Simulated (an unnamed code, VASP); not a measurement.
**ZrOs in VASP and in the unnamed code**

File INCAR:

```
SYSTEM = ZrOs
PREC = Accurate ; ENCUT = 520
EDIFF = 1E-6 ; ISMEAR = -1
SIGMA = 0.03 ; LREAL = .False.
LASPH = .True. ; NELM = 60
ALGO = Normal ; ISIF = 2
LWAVE = .False. ; LCHARG = .False.
GGA = CA ; NBANDS = 17
```

KPOINTS

```
Automatic mesh
0
Gamma
  13 13 13
  0 0 0
```

Contents of POSCAR:

```
ZrOs
1.0
    3.2630000000      0.0000000000      0.0000000000
    0.0000000000      3.2630000000      0.0000000000
    0.0000000000      0.0000000000      3.1977400000
Zr Os
1 1
Direct
    0.5000000000      0.5000000000      0.5000000000
    0.0000000000      0.0000000000      0.0000000000
```

Input for the unnamed code:

```yaml
crystal:
  lattice:
    - [3.263, 0.0, 0.0]
    - [0.0, 3.263, 0.0]
    - [0.0, 0.0, 3.19774]
  atoms:
    - { symbol: Zr, position: [0.5, 0.5, 0.5] }
    - { symbol: Os, position: [0.0, 0.0, 0.0] }
kpoints:
  mp_grid: { grid: [13, 13, 13] }
  band_path:
    path:
      - [0.0, 0.0, 0.0]
      - [0.0, 0.5, 0.0]
      - [0.5, 0.5, 0.0]
      - [0.0, 0.0, 0.0]
      - [0.0, 0.0, 0.5]
      - [0.0, 0.5, 0.5]
      - [0.5, 0.5, 0.5]
      - [0.0, 0.0, 0.5]
      - [0.0, 0.5, 0.0]
    npoints: 5
scf:
  occupations: { method: fermi_dirac, width: 0.03 }
hamiltonian:
  xc: lda
  pseudopotentials: { kind: all_electron, lapw: { basis_error: 0.00025 } }
output:
  forces: true
  stress: true
  eigenvalues: true
```

Change from the starting cell: zz strain of -2 %.

Alike in both runs: task single point; functional LDA; k mesh 13 × 13 × 13; occupations fermi-dirac, width 0.03 eV; no spin polarisation.

|  | VASP | unnamed code |
| --- | --- | --- |
| version | VASP 6.6.1 | unnamed code |
| potentials or method | VASP PAW LDA potentials, release 64 (Zr_sv, Os), cutoff 520 eV | all-electron LAPW, scalar-relativistic |

The unnamed code gave:

* pressure (GPa): -3.2
* traceless stress, the component that is largest in VASP (GPa): 2.90

Task: What did VASP give for the same quantities?

Result: Pressure (GPa): -2.8; traceless stress, the component that is largest in VASP (GPa): 2.89.

LDA's correlation is that of Perdew and Zunger in VASP and of Perdew and Wang (1992) in the unnamed code. The unnamed code ran all-electron here, and VASP with PAW potentials.

Neither program's run includes spin-orbit coupling.

Time and hardware:

- unnamed code: 108 s of wall time on 1 thread of an Arm Neoverse V1, started by `dft run input.yaml --threads 1 --pin off --max-ram 3072MiB --backend cpu --events-out ev --progress --plain --runs-dir out`.

Each run was timed once on a host shared with other jobs, which can slow it. A time includes anything else that the run computed. The unnamed code was a development build.
